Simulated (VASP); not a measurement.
Here is a VASP 6.6.1 calculation.

The input POSCAR:

```
Pd
1.0
    1.4803437506      1.4803437506      1.4803437506
   -1.4803437506      1.4803437506      1.4803437506
   -1.4803437506     -1.4803437506      1.4803437506
Pd
1
Direct
    0.0000000000      0.0000000000      0.0000000000
```

File INCAR.step1:

```
SYSTEM = Pd
ALGO = Normal
EDIFF = 1E-5
ENCUT = 550
GGA = PE
GGA_COMPAT = .FALSE.
ISMEAR = -1
LASPH = .TRUE.
LCHARG = .FALSE.
LREAL = .FALSE.
LWAVE = .TRUE.
NBANDS = 11
NELM = 120
PREC = Accurate
SIGMA = 0.1
```

Contents of INCAR.step2:

```
SYSTEM = Pd
ALGO = Normal
EDIFF = 1E-6
ENCUT = 550
GGA_COMPAT = .FALSE.
ISIF = 2
ISMEAR = -1
ISTART = 1
LASPH = .TRUE.
LCHARG = .FALSE.
LMIXTAU = .TRUE.
LREAL = .FALSE.
LWAVE = .FALSE.
METAGGA = R2SCAN
NBANDS = 11
NELM = 120
PREC = Accurate
SIGMA = 0.1
```

KPOINTS

```
k-points
0
G
  12 12 12
  0 0 0
```

Potentials or basis: VASP PAW PBE potentials, release 64 (Pd).

Run with:

```bash
$ cat potpaw_PBE.64/Pd/POTCAR > POTCAR
$ cp INCAR.step1 INCAR
$ mpirun -np 1 vasp_std > vasp.out
$ cp INCAR.step2 INCAR
$ mpirun -np 1 vasp_std > vasp.out
```

Question: Estimate the pressure.

Answer: 41.4 GPa.

Question: Predict the band gap on the k mesh.

Answer: Zero (bands 5 and 6 overlap by 2.25 eV).

Caveat: the cell stands under pressure; the PAW data sets were made with another functional, which shifts forces and pressure a little.

The r2SCAN single point behind this needed 55 s of wall time on one MPI rank of Intel Xeon 8481C. The host was shared, so the time is rough.
